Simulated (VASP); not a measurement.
Wanted: the native input for a VASP 6.6.1 run.

| Quantity | Value |
| --- | --- |
| Task | relaxation of cell and atoms |
| Functional | PBE |
| Potentials or basis | VASP PAW PBE potentials, release 64 (Cd, Te) |
| Cutoff | 500 eV |
| k mesh | 8 × 8 × 8 |
| Occupations | gaussian, width 0.02 eV |
| Spin | no spin polarisation |
| Dipole correction | no |
| Further INCAR settings | ALGO = Normal; EDIFF = 1e-07; IBRION = 2; EDIFFG = -0.002; NSW = 100; ISIF = 3 |

The structure of CdTe lies in POSCAR:

```
CdTe
1.0
    0.0000000000      3.2821135600      3.2821135600
    3.2821135600      0.0000000000      3.2821135600
    3.2821135600      3.2821135600      0.0000000000
Cd Te
1 1
Direct
    0.0000000000      0.0000000000      0.0000000000
    0.2500000000      0.2500000000      0.2500000000
```

One way to write it, as run:

INCAR

```
SYSTEM = CdTe
PREC = Accurate
ENCUT = 500
EDIFF = 1E-7
ISMEAR = 0
SIGMA = 0.02
LREAL = .False.
LASPH = .True.
NELM = 120
ALGO = Normal
ISIF = 3
LWAVE = .False.
LCHARG = .False.
GGA = PE
IBRION = 2
NSW = 100
EDIFFG = -0.002
GGA_COMPAT = .False.
NELMIN = 4
```

KPOINTS

```
Automatic mesh
0
Gamma
  8 8 8
  0 0 0
```

Potentials or basis: VASP PAW PBE potentials, release 64 (Cd, Te).

The run is started by

```sh
$ cat potpaw_PBE.64/Cd/POTCAR potpaw_PBE.64/Te/POTCAR > POTCAR
$ mpirun -np 1 vasp_std > vasp.out
```

Results of the run:

```yaml
Relaxed_volume: 36.34 Å³/atom
Relaxed_cell: a = 4.684 Å, b = 4.684 Å, c = 4.684 Å, α = 60.00°, β = 60.00°, γ = 60.00°
Space_group_after_relaxing_to_0.1_Å: F-43m (No. 216)
Energy_gained_by_relaxing: 3.1 meV/atom
Ionic_steps: 3
Pressure_after_relaxing: 0.0 GPa
Band_gap_on_the_k_mesh: 0.57 eV
```

Caveat: semilocal functionals underestimate gaps, and a narrow one can read as zero; spin-orbit coupling is left out, which moves the levels of the heavy elements.

It took 45 s on 1 thread of Intel Xeon 8481C (shared host), peak memory 0.23 GiB.
